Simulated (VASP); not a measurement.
# BAs in VASP: notebook

Runs on BAs. Level: PBE+D3(BJ). Tasks: single point.

Program: VASP 6.6.1. These are calculated values, not measurements. Logs are shortened: lines on timing, memory, paths and dates and some standing lists are left out, and cuts for length are marked.

## Step 1: The cell of the first run

The cell holds a slab with vacuum, 4 atoms: a = 3.375 Å, b = 3.375 Å, c = 17.500 Å, α = 90.00°, β = 90.00°, γ = 120.00°.

## Step 2: Single point, PBE+D3(BJ)

Contents of INCAR:

```
SYSTEM = BAs
PREC = Accurate ; ENCUT = 420
EDIFF = 1E-6 ; ISMEAR = 0
SIGMA = 0.05 ; LREAL = .False.
LASPH = .True. ; NELM = 120
ALGO = Normal ; ISIF = 2
LWAVE = .False. ; LCHARG = .False.
LDIPOL = .True. ; IDIPOL = 3
DIPOL = 0.5 0.5 0.365 ; GGA = PE
IVDW = 12 ; NBANDS = 16
GGA_COMPAT = .False. ; NELMDL = -8
```

Contents of KPOINTS:

```
Automatic mesh
0
Gamma
  9 9 1
  0 0 0
```

Contents of POSCAR:

```
BAs
1.0
    3.3752581598      0.0000000000      0.0000000000
   -1.6876290799      2.9230593107      0.0000000000
    0.0000000000      0.0000000000     17.5000000000
B As
2 2
Direct
    0.3333333333      0.6666666667      0.2571428571
    1.0000000000      0.0000000000      0.4731428571
    0.6666666667      0.3333333333      0.2571428571
    1.3333333333     -0.3333333333      0.4731428571
```

Potentials or basis: VASP PAW PBE potentials, release 64 (B, As).

Command:

```console
$ cat potpaw_PBE.64/B/POTCAR potpaw_PBE.64/As/POTCAR > POTCAR
$ mpirun -np 1 vasp_std > vasp.out
```

OUTCAR:

```text
SYSTEM = BAs
   PREC = Accurate
   ENCUT = 420
   EDIFF = 1E-6
   ISMEAR = 0
   LREAL = .False.
   LASPH = .True.
   NELM = 120
   ISIF = 2
   GGA = PE
   IVDW = 12
   NELMDL = -8
 IVDW          = 12

 ion  position               nearest neighbor table
   1  0.333  0.667  0.257-   3 1.95   3 1.95   3 1.95
   2  0.000  0.000  0.473-   4 1.95   4 1.95   4 1.95
   3  0.667  0.333  0.257-   1 1.95   1 1.95   1 1.95
   4  0.333  0.667  0.473-   2 1.95   2 1.95   2 1.95

  LATTYP: Found a hexagonal cell.
 ALAT       =     3.3752581598
 C/A-ratio  =     5.1847885914

  Lattice vectors:

 A1 = (   3.3752581598,   0.0000000000,   0.0000000000)
 A2 = (  -1.6876290799,   2.9230593107,   0.0000000000)
 A3 = (   0.0000000000,   0.0000000000,  17.5000000000)

Analysis of symmetry for initial positions (statically):
=====================================================================
 Subroutine PRICEL returns:
 Original cell was already a primitive cell.

 Routine SETGRP: Setting up the symmetry group for a
 hexagonal supercell.

 Subroutine GETGRP returns: Found  6 space group operations
 (whereof  6 operations were pure point group operations)
 out of a pool of 24 trial point group operations.

The static configuration has the point symmetry C_3v.

Analysis of symmetry for dynamics (positions and initial velocities):
=====================================================================
 Subroutine PRICEL returns:
 Original cell was already a primitive cell.

 Routine SETGRP: Setting up the symmetry group for a
 hexagonal supercell.

 Subroutine GETGRP returns: Found  6 space group operations
 (whereof  6 operations were pure point group operations)
 out of a pool of 24 trial point group operations.

The dynamic configuration has the point symmetry C_3v.

 Subroutine INISYM returns: Found  6 space group operations
 (whereof  6 operations are pure point group operations),
 and found     1 'primitive' translations

----------------------------------------------------------------------------------------

                                     Primitive cell

  volume of cell :     172.6564

  direct lattice vectors                    reciprocal lattice vectors
     3.375258160  0.000000000  0.000000000     0.296273634  0.171053662  0.000000000
    -1.687629080  2.923059311  0.000000000     0.000000000  0.342107324  0.000000000
     0.000000000  0.000000000 17.500000000     0.000000000  0.000000000  0.057142857

  length of vectors
     3.375258160  3.375258160 17.500000000     0.342107324  0.342107324  0.057142857

  position of ions in fractional coordinates (direct lattice)
     0.333333333  0.666666667  0.257142857
     0.000000000  0.000000000  0.473142857
     0.666666667  0.333333333  0.257142857
     0.333333333  0.666666667  0.473142857

  ion indices of the primitive-cell ions
   primitive index   ion index
                 1           1
                 2           2
                 3           3
                 4           4

----------------------------------------------------------------------------------------

 KPOINTS: Automatic mesh

Automatic generation of k-mesh.
 Grid dimensions read from file:
 generate k-points for:    9    9    1

 Generating k-lattice:

  Cartesian coordinates                     Fractional coordinates (reciprocal lattice)
     0.032919293  0.019005962  0.000000000     0.111111111  0.000000000  0.000000000
     0.000000000  0.038011925  0.000000000     0.000000000  0.111111111  0.000000000
     0.000000000  0.000000000  0.057142857     0.000000000  0.000000000  1.000000000

  Length of vectors
     0.038011925  0.038011925  0.057142857

  Shift w.r.t. Gamma in fractional coordinates (k-lattice)
     0.000000000  0.000000000  0.000000000

 Subroutine IBZKPT returns following result:
 ===========================================

 Found     12 irreducible k-points:

 Following reciprocal coordinates:
            Coordinates               Weight
  0.000000  0.000000  0.000000      1.000000
  0.111111  0.000000  0.000000      6.000000
  0.222222  0.000000  0.000000      6.000000
  0.333333 -0.000000  0.000000      6.000000
  0.444444  0.000000  0.000000      6.000000
  0.111111  0.111111  0.000000      6.000000
  0.222222  0.111111  0.000000     12.000000
  0.333333  0.111111  0.000000     12.000000
  0.444444  0.111111  0.000000      6.000000
  0.222222  0.222222  0.000000      6.000000
  0.333333  0.222222  0.000000     12.000000
  0.333333  0.333333  0.000000      2.000000
   k-points           NKPTS =     12   k-points in BZ     NKDIM =     12   number of bands    NBANDS=     16
   number of dos      NEDOS =    301   number of ions     NIONS =      4
   total plane-waves  NPLWV =  69120
   dimension x,y,z NGX =    24 NGY =   24 NGZ =  120
   dimension x,y,z NGXF=    48 NGYF=   48 NGZF=  240
   ions per type =               2   2
   NGX,Y,Z   is equivalent  to a cutoff of  11.82, 11.82, 11.40 a.u.
   NGXF,Y,Z  is equivalent  to a cutoff of  23.64, 23.64, 22.80 a.u.
 SYSTEM =  BAs
   PREC   = accura    normal or accurate (medium, high low for compatibility)
   ISTART =      0    job   : 0-new  1-cont  2-samecut
   ICHARG =      2    charge: 1-file 2-atom 10-const
   ISPIN  =      1    spin polarized calculation?
   LNONCOLLINEAR =      F non collinear calculations
   LSORBIT =      F    spin-orbit coupling
   LASPH  =      T    aspherical Exc in radial PAW
   ENCUT  =  420.0 eV  30.87 Ry    5.56 a.u.   5.64  5.64 29.24*2*pi/ulx,y,z
   NELM   =    120;   NELMIN=  2; NELMDL= -8     # of ELM steps
   EDIFF  = 0.1E-05   stopping-criterion for ELM
   LREAL  =      F    real-space projection
   EDIFFG = 0.1E-04   stopping-criterion for IOM
   NSW    =      0    number of steps for IOM
   IBRION =     -1    ionic relax: 0-MD 1-quasi-New 2-CG
   NFREE  =      0    steps in history (QN), initial steepest desc. (CG)
   ISIF   =      2    stress and relaxation
   ISYM   =      2    0-nonsym 1-usesym 2-fastsym
   POTIM  = 0.5000    time-step for ionic-motion
   TEBEG  =    0.0;   TEEND  =   0.0 temperature during run
   PSTRESS=    0.0 pullay stress
   NELECT =      16.0000    total number of electrons
   NUPDOWN=      -1.0000    fix difference up-down
   EMIN   =  10.00;   EMAX   =-10.00  energy-range for DOS
   EFERMI =   0.00;   METHOD = LEGACY
   ISMEAR =     0;   SIGMA  =   0.05  broadening in eV -4-tet -1-fermi 0-gaus
   EFERMI_NEDOS =   21; number of points for ismear=-14 and -15
   IALGO  =     38    algorithm
   IMIX   =      4    mixing-type and parameters
     AMIX     =   0.40;   BMIX     =  1.00
     AMIX_MAG =   1.60;   BMIX_MAG =  1.00
  volume/ion in A,a.u.               =      43.16       291.29
  Fermi-wavevector in a.u.,A,eV,Ry     =   0.740833  1.399972  7.467343  0.548834
  Thomas-Fermi vector in A             =   1.835330
   LORBIT       =      0    0 simple, 1 ext, 2 COOP (PROOUT), +10 PAW based schemes
   GGA     = PE    functional components
   LHFCALC =     F    Hartree Fock is set to
   AEXX    =    0.0000 exact exchange contribution
   IVDW    =    12    specifies the selected vdW correction
   LEPSILON=     F    determine dielectric tensor
   LRPA    =     F    only Hartree local field effects (RPA)
 non-spin polarized calculation
 Gauss-broadening in eV      SIGMA  =   0.05
  energy-cutoff  :      420.00
  volume of cell :      172.66
 maximum number of plane-waves:      3407
 NGX is ok and might be reduce to    24
   NGX = 11   NGY = 11   NGZ = 59

 dipolmoment           0.000000      0.000000      0.009765 electrons x Angstroem

 number of electron      15.9999998 magnetization

 dipolmoment           0.000000      0.000000     -0.008638 electrons x Angstroem

 Free energy of the ion-electron system (eV)
  ---------------------------------------------------
  ext. energy  EPLUGINS =         0.00000000
  ---------------------------------------------------
  free energy    TOTEN  =       -21.26516237 eV

  energy without entropy =      -21.26516237  energy(sigma->0) =      -21.26516237

 E-fermi :  -1.2494     XC(G=0):  -4.4001

 val. band max:       -1.5202388911   @ k =   0.3333   0.3333   0.0000
 cond. band min:      -0.9067852668   @ k =   0.3333   0.3333   0.0000
 fundamental gap:      0.6134536242
 Fermi energy:        -1.2494094159

 k-point     1 :       0.0000    0.0000    0.0000
  band No.  band energies     occupation
      1     -15.5190      2.00000
      2     -15.2905      2.00000
      3      -6.0813      2.00000
      4      -4.8968      2.00000
      5      -3.1397      2.00000
      6      -3.1397      2.00000
[... 8 lines left out ...]
     15       3.3753      0.00000
     16       3.3753      0.00000

 k-point     2 :       0.1111    0.0000    0.0000
  band No.  band energies     occupation
      1     -15.3465      2.00000
      2     -15.1194      2.00000
      3      -5.8840      2.00000
      4      -4.7086      2.00000
      5      -4.1951      2.00000
      6      -4.0366      2.00000
[... 8 lines left out ...]
     15       3.9409      0.00000
     16       4.0626      0.00000

 k-point     3 :       0.2222    0.0000    0.0000
  band No.  band energies     occupation
      1     -14.8406      2.00000
      2     -14.6182      2.00000
      3      -6.2072      2.00000
      4      -6.0387      2.00000
      5      -5.2944      2.00000
      6      -4.2152      2.00000
[... 8 lines left out ...]
     15       4.5287      0.00000
     16       5.6376      0.00000

 k-point     4 :       0.3333   -0.0000    0.0000
  band No.  band energies     occupation
      1     -14.0561      2.00000
      2     -13.8446      2.00000
      3      -8.1911      2.00000
      4      -8.0125      2.00000
      5      -4.8391      2.00000
      6      -4.6742      2.00000
[... 8 lines left out ...]
     15       5.5572      0.00000
     16       7.0384      0.00000

 k-point     5 :       0.4444    0.0000    0.0000
  band No.  band energies     occupation
      1     -13.2353      2.00000
      2     -13.0508      2.00000
      3      -9.6312      2.00000
      4      -9.4657      2.00000
      5      -5.1822      2.00000
      6      -5.0159      2.00000
[... 8 lines left out ...]
     15       6.8351      0.00000
     16       7.0513      0.00000

 k-point     6 :       0.1111    0.1111    0.0000
  band No.  band energies     occupation
      1     -15.0069      2.00000
      2     -14.7828      2.00000
      3      -5.5213      2.00000
      4      -5.5044      2.00000
      5      -5.3495      2.00000
      6      -4.3354      2.00000
[... 8 lines left out ...]
     15       4.1148      0.00000
     16       4.2987      0.00000

 k-point     7 :       0.2222    0.1111    0.0000
  band No.  band energies     occupation
      1     -14.3560      2.00000
      2     -14.1393      2.00000
      3      -7.3024      2.00000
      4      -7.1382      2.00000
      5      -5.1357      2.00000
      6      -4.9749      2.00000
[... 8 lines left out ...]
     15       5.0681      0.00000
     16       5.2292      0.00000

 k-point     8 :       0.3333    0.1111    0.0000
  band No.  band energies     occupation
      1     -13.5081      2.00000
      2     -13.3090      2.00000
      3      -8.9757      2.00000
      4      -8.8057      2.00000
      5      -5.7192      2.00000
      6      -5.5503      2.00000
[... 8 lines left out ...]
     15       6.2582      0.00000
     16       6.8742      0.00000

 k-point     9 :       0.4444    0.1111    0.0000
  band No.  band energies     occupation
      1     -12.9759      2.00000
      2     -12.8040      2.00000
      3      -9.7835      2.00000
      4      -9.6294      2.00000
      5      -5.9169      2.00000
      6      -5.7456      2.00000
[... 8 lines left out ...]
     15       6.3954      0.00000
     16       6.7382      0.00000

 k-point    10 :       0.2222    0.2222    0.0000
  band No.  band energies     occupation
      1     -13.6179      2.00000
      2     -13.4138      2.00000
      3      -8.4330      2.00000
      4      -8.2841      2.00000
      5      -6.3495      2.00000
      6      -6.1938      2.00000
[... 8 lines left out ...]
     15       5.2882      0.00000
     16       5.5130      0.00000

 k-point    11 :       0.3333    0.2222    0.0000
  band No.  band energies     occupation
      1     -12.8773      2.00000
      2     -12.6999      2.00000
      3      -9.4226      2.00000
      4      -9.2749      2.00000
      5      -7.0177      2.00000
      6      -6.8547      2.00000
[... 8 lines left out ...]
     15       5.8761      0.00000
     16       6.6184      0.00000

 k-point    12 :       0.3333    0.3333    0.0000
  band No.  band energies     occupation
      1     -12.5597      2.00000
      2     -12.3976      2.00000
      3      -9.5320      2.00000
      4      -9.3936      2.00000
      5      -7.6408      2.00000
      6      -7.4913      2.00000
[... 8 lines left out ...]
     15       6.9813      0.00000
     16       7.0278      0.00000

------------------------ aborting loop because EDIFF is reached ----------------------------------------

 vacuum level on the upper side and lower side of the slab       (xc-potential included)        -0.210        -0.059

 Edisp (eV)   -0.72870

 E8    (eV) :    -0.2985

  FORCE on cell =-STRESS in cart. coord.  units (eV):
  Direction    XX          YY          ZZ          XY          YZ          ZX
  --------------------------------------------------------------------------------------
  -------------------------------------------------------------------------------------
  Total       0.18339     0.18339    -0.19626     0.00000     0.00000     0.00000
  in kB       1.70182     1.70182    -1.82124     0.00000     0.00000     0.00000
  external pressure =        0.53 kB  Pullay stress =        0.00 kB

 VOLUME and BASIS-vectors are now :
 -----------------------------------------------------------------------------
  energy-cutoff  :      420.00
  volume of cell :      172.66
      direct lattice vectors                 reciprocal lattice vectors
     3.375258160  0.000000000  0.000000000     0.296273634  0.171053662  0.000000000
    -1.687629080  2.923059311  0.000000000     0.000000000  0.342107324  0.000000000
     0.000000000  0.000000000 17.500000000     0.000000000  0.000000000  0.057142857

 POSITION                                       TOTAL-FORCE (eV/Angst)
 -----------------------------------------------------------------------------------
     -0.00000      1.94871      4.50000        -0.000000      0.000000      0.034292
      0.00000      0.00000      8.28000         0.000000     -0.000000      0.028351
      1.68763      0.97435      4.50000        -0.000000      0.000000      0.011862
     -0.00000      1.94871      8.28000        -0.000000      0.000000     -0.074505
 -----------------------------------------------------------------------------------
    total drift:                                0.000001     -0.000001      0.000118

  FREE ENERGIE OF THE ION-ELECTRON SYSTEM (eV)
  ---------------------------------------------------
  free  energy   TOTEN  =       -21.9938629487 eV

  energy  without entropy=      -21.9938629487  energy(sigma->0) =      -21.99386295

 vacuum level on the upper side and lower side of the slab         3.200         3.360
```

Run time: 88 s. Hardware: 1 thread of Intel Xeon 8259CL, shared host; peak memory 0.25 GiB.

Results:

* Free energy: -21.9939 eV
* Largest force: 0.075 eV/Å
* Band gap on the k mesh: 0.61 eV, direct
* Dispersion energy per atom: -0.182 eV

Forces in eV/Å, atoms in the order of the input:
```
B    0.000  0.000  0.034
B    0.000  0.000  0.028
As   0.000  0.000  0.012
As   0.000  0.000 -0.075
```

## Step 3: Single point, PBE+D3(BJ)

Contents of INCAR:

```
SYSTEM = BAs
PREC     = Accurate       ! precision mode
ENCUT    = 420            ! plane-wave cutoff, eV
EDIFF    = 1E-6           ! SCF threshold, eV
ISMEAR   = 0              ! smearing method
SIGMA    = 0.05           ! smearing width, eV
LREAL    = .False.        ! projectors in reciprocal space
LASPH    = .True.         ! aspherical terms in the spheres
NELM     = 120            ! most SCF steps
ALGO     = Normal         ! electronic algorithm
ISIF     = 2              ! what is computed and relaxed
LWAVE    = .False.        ! write WAVECAR
LCHARG   = .False.        ! write CHGCAR
LDIPOL   = .True.       
IDIPOL   = 3            
DIPOL    = 0.5 0.5 0.394
GGA      = PE             ! functional
IVDW     = 12             ! dispersion correction
NBANDS   = 16             ! bands
GGA_COMPAT= .False.      
NELMDL   = -8
```

Contents of KPOINTS:

```
regular mesh
0
Gamma
  9 9 1
  0 0 0
```

Contents of POSCAR:

```
BAs
1.0
    3.3752581598      0.0000000000      0.0000000000
   -1.6876290799      2.9230593107      0.0000000000
    0.0000000000      0.0000000000     17.5000000000
B As
2 2
Direct
    0.3333333333      0.6666666667      0.2571428571
    1.0000000000      0.0000000000      0.5302857143
    0.6666666667      0.3333333333      0.2571428571
    1.3333333333     -0.3333333333      0.5302857143
```

Potentials or basis: VASP PAW PBE potentials, release 64 (B, As).

Command:

```console
$ cat potpaw_PBE.64/B/POTCAR potpaw_PBE.64/As/POTCAR > POTCAR
$ mpirun -np 1 vasp_std > vasp.out
```

Run time: 82 s. Hardware: 1 thread of Intel Xeon 8259CL, shared host; peak memory 0.25 GiB.

It converged, with:

```
Free energy                : -21.9075 eV
Largest force              : 0.061 eV/Å
Band gap on the k mesh     : 0.70 eV, direct
Dispersion energy per atom : -0.155 eV
```

Forces on the atoms (eV/Å):
```
B    0.000  0.000  0.022
B    0.000  0.000 -0.017
As   0.000  0.000  0.056
As   0.000  0.000 -0.061
```

Levels at points of the mesh, in eV from the valence-band top:
| k point | band 6 | band 7 | band 8 | band 9 | band 10 | band 11 |
| --- | --- | --- | --- | --- | --- | --- |
| (0.00, 0.00, 0.00) | -1.56 | -1.52 | -1.52 | 3.42 | 3.80 | 3.87 |

## Step 4: Single point, PBE+D3(BJ)

Contents of INCAR:

```
  PREC = Accurate
  ENCUT = 420
  EDIFF = 1E-6
  ISMEAR = 0
  SIGMA = 0.05
  LREAL = False
  LASPH = True
  NELM = 120
  ALGO = Normal
  ISIF = 2
  LWAVE = False
  LCHARG = False
  LDIPOL = True
  IDIPOL = 3
  DIPOL = 0.5 0.5 0.365
  GGA = PE
  IVDW = 12
  NBANDS = 16
  GGA_COMPAT = False
  NELMDL = -8
```

Contents of KPOINTS:

```
regular mesh
0
Gamma
  9 9 1
```

Contents of POSCAR:

```
BAs
1.0
    3.3752581598      0.0000000000      0.0000000000
   -1.6876290799      2.9230593107      0.0000000000
    0.0000000000      0.0000000000     17.5000000000
B As
2 2
Direct
    0.3333333333      0.6666666667      0.2571428571
    1.0000000000      0.0000000000      0.4731428571
    0.6666666667      0.3333333333      0.2571428571
    1.3333333333     -0.3333333333      0.4731428571
```

Command:

```console
$ cat potpaw_PBE.64/B/POTCAR potpaw_PBE.64/As/POTCAR > POTCAR
$ mpirun -np 1 vasp_std > vasp.out
```

Wall time 80 s (1 thread of Intel Xeon 8259CL, shared host); peak memory 0.25 GiB.

The run converged. Its results:

| Item | Value |
| --- | --- |
| Free energy | -21.9939 eV |
| Largest force | 0.075 eV/Å |
| Band gap on the k mesh | 0.61 eV, direct |
| Dispersion energy per atom | -0.182 eV |

Forces in eV/Å, atoms in the order of the input:
```
B    0.000  0.000  0.034
B    0.000  0.000  0.028
As   0.000  0.000  0.012
As   0.000  0.000 -0.075
```

Levels at points of the mesh, in eV from the valence-band top:
```tsv
k point	band 6	band 7	band 8	band 9	band 10	band 11
(0.00, 0.00, 0.00)	-1.62	-1.47	-1.47	3.61	3.74	3.94
```
